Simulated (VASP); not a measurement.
## PtSeS: single point with r2SCAN

PtSeS, a slab with vacuum:

```xyz
3
Lattice="3.6196 0.0000 0.0000 -1.8098 3.1346 0.0000 0.0000 0.0000 29.8735" Properties=species:S:1:pos:R:3 pbc="T T T"
Pt    0.0000    0.0000    9.0416
S     0.0000    2.0898   10.2601
Se    1.8098    1.0449    7.6983
```

```json
{
 "Program": "VASP 6.6.1",
 "Task": "single point",
 "Functional": "r2SCAN",
 "Potentials or basis": "VASP PAW PBE potentials, release 64 (Pt, S, Se)",
 "Cutoff": "440 eV",
 "k mesh": "6 × 6 × 1",
 "Occupations": "gaussian, width 0.01 eV",
 "Spin": "no spin polarisation",
 "Dipole correction": "yes",
 "Further INCAR settings": "ALGO = Normal; EDIFF = 1e-06; NBANDS = 18"
}
```

```yaml
Largest_force: 0.019 eV/Å
Band_gap_on_the_k_mesh: 1.92 eV (least direct gap 2.07 eV)
```

Forces in eV/Å, atoms in the order of the input:
```
Pt   0.000  0.000  0.019
S    0.000  0.000 -0.016
Se   0.000  0.000 -0.003
```

Levels at points of the mesh, in eV from the valence-band top:
```
           k point  band 9  band 10  band 11  band 12  band 13  band 14
(0.00, 0.00, 0.00)   -0.57    -0.09    -0.09     3.33     3.33     5.54
(0.50, 0.00, 0.00)   -1.95    -1.91    -1.41     2.85     3.07     5.51
```

It took 5.6 min on 1 thread of Intel(R) Xeon(R) Processor (Emerald Rapids), on a shared host, peak memory 0.46 GiB.

Caveat: the PAW data sets were made with another functional, which shifts forces and pressure a little; spin-orbit coupling is left out, which moves the levels of the heavy elements.
